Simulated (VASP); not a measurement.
Input of a VASP 6.6.1 run:

Contents of INCAR:

```
ALGO = Fast ; EDIFF = 1E-6
ENCUT = 520 ; GGA = PS
ISIF = 2 ; ISMEAR = -1
LASPH = True ; LCHARG = False
LREAL = False ; LWAVE = False
NBANDS = 34 ; NELM = 60
PREC = Accurate ; SIGMA = 0.05
```

Contents of KPOINTS:

```
k-points
0
Gamma
  6 6 5
```

Contents of POSCAR:

```
Ga
1.0
    2.2615000000     -3.8305000000      0.0000000000
    2.2615000000      3.8305000000      0.0000000000
    0.0000000000      0.0000000000      4.5240000000
Ga
4
Direct
    0.3451000000      0.6549000000      0.4190000000
    0.1549000000      0.8451000000      0.9190000000
    0.6549000000      0.3451000000      0.5810000000
    0.8451000000      0.1549000000      0.0810000000
```

Potentials or basis: VASP PAW PBE potentials, release 64 (Ga_d).

Run with:

```console
$ cat potpaw_PBE.64/Ga_d/POTCAR > POTCAR
$ mpirun -np 1 vasp_std > vasp.out
```

**Question.** Predict the pressure.

**Answer.** -1.5 GPa.

**Question.** What does it give for the largest force?

**Answer.** 0.103 eV/Å.

**Question.** Estimate the band gap on the k mesh.

**Answer.** Zero (bands 26 and 27 overlap by 0.59 eV).

Stress tensor (GPa, compression positive):
```
-1.56  0.00  0.00
 0.00 -1.37  0.00
 0.00  0.00 -1.50
```

Caveat: the PAW data sets were made with another functional, which shifts forces and pressure a little.

Timing: the PBEsol single point behind this (4 atoms in its input) needed 70 s of wall time on one MPI rank of Intel Xeon 6975P-C (Granite Rapids). The host was shared with other jobs.
